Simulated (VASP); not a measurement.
GaP: single point with PBE+D3(BJ)

System: GaP, a slab with vacuum.

```xyz
4
Lattice="3.8812 0.0000 0.0000 -1.9406 3.3612 0.0000 0.0000 0.0000 18.2936" Properties=species:S:1:pos:R:3 pbc="T T T"
Ga    0.0000    2.2408    5.0794
Ga   -2.2640    3.9214    8.2739
P     1.9406    1.1204    4.5000
P    -0.3234    2.8010    7.7237
```

This cell differs from its parent crystal: layers slid over each other, then relaxed in part.

| Item | Value |
| --- | --- |
| Program | VASP 6.6.1 |
| Task | single point |
| Functional | PBE |
| Dispersion | D3(BJ) |
| Potentials or basis | VASP PAW PBE potentials, release 64 (Ga_d, P) |
| Cutoff | 400 eV |
| k mesh | 9 × 9 × 1 |
| Occupations | gaussian, width 0.05 eV |
| Spin | no spin polarisation |
| Dipole correction | yes |
| Further INCAR settings | ALGO = Normal; EDIFF = 1e-06; NBANDS = 26; NELMDL = -8 |

```yaml
Largest_force: 0.367 eV/Å
Band_gap_on_the_k_mesh: 0.69 eV (least direct gap 0.80 eV)
Dispersion_energy_per_atom: -0.206 eV
```

Forces in eV/Å, atoms in the order of the input:
```
Ga  -0.026  0.000 -0.002
Ga  -0.069  0.122 -0.002
P   -0.073  0.204 -0.001
P    0.168 -0.326  0.005
```

Levels at points of the mesh, in eV from the valence-band top:
| k point | band 16 | band 17 | band 18 | band 19 | band 20 | band 21 |
| --- | --- | --- | --- | --- | --- | --- |
| (0.00, 0.00, 0.00) | -1.46 | -0.19 | -0.16 | 0.84 | 1.69 | 2.56 |

It took 6.7 min on 1 thread of Intel Xeon 8259CL, on a shared host, peak memory 0.38 GiB.

Caveat: the cell differs from its parent crystal (layers slid over each other, then relaxed in part); semilocal functionals underestimate gaps, and a narrow one can read as zero.
